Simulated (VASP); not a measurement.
Runs of VASP 6.6.1 on Cu. The structure is that of space group I4/mmm (No. 139), or close to it. The cells are those of the table. 

| potentials or basis | cell | cutoff (eV) | gap on the mesh (eV) | pressure (GPa) |
| --- | --- | --- | --- | --- |
| VASP PAW LDA potentials, release 64 (Cu) | a = 2.489 Å, angles 107.1, 107.1, 114.4°, 1 atom | 520 | none | (a) |
| VASP PAW LDA potentials, release 64 (Cu) | a = 2.363 Å, angles 106.3, 106.3, 115.9°, 1 atom | 520 | none | 20.6 |
| VASP PAW LDA potentials, release 64 (Cu) | a = 2.389 Å, angles 104.9, 104.9, 119.0°, 1 atom | 520 | none | 16.1 |
| VASP PAW LDA potentials, release 64 (Cu) | a = 2.502 Å, angles 104.9, 104.9, 119.0°, 1 atom | 520 | none | -9.9 |
| VASP PAW LDA potentials, release 64 (Cu_sv_GW) | a = 2.413 Å, angles 106.3, 106.3, 115.9°, 1 atom | 820 | none | (b) |

Alike in all rows: task single point; level LDA; no spin polarisation; k mesh 24 × 24 × 24; smearing gaussian 0.15 eV.

Task: Fill in the values left out.

Result: (a) -10.6; (b) 3.6.

Caveats: the cell stands under pressure (at least some runs); the cell stands under tension (at least some runs); the stress differs along the axes, from 12 to 24 GPa (at least some runs); the stress differs along the axes, from -12 to -7 GPa (at least some runs).

A gap of «none» marks levels without a gap at the run's occupations.

The runs don't all hold the same shells in valence.

Run times: 5 timed runs behind this (LDA single point) took 59 s to 2.6 min of wall time each (median 65 s), on one MPI rank of various AMD EPYC and Intel Xeon processors. Launch command: `mpirun -np 1 vasp_std > vasp.out`. The hosts were shared with other jobs.
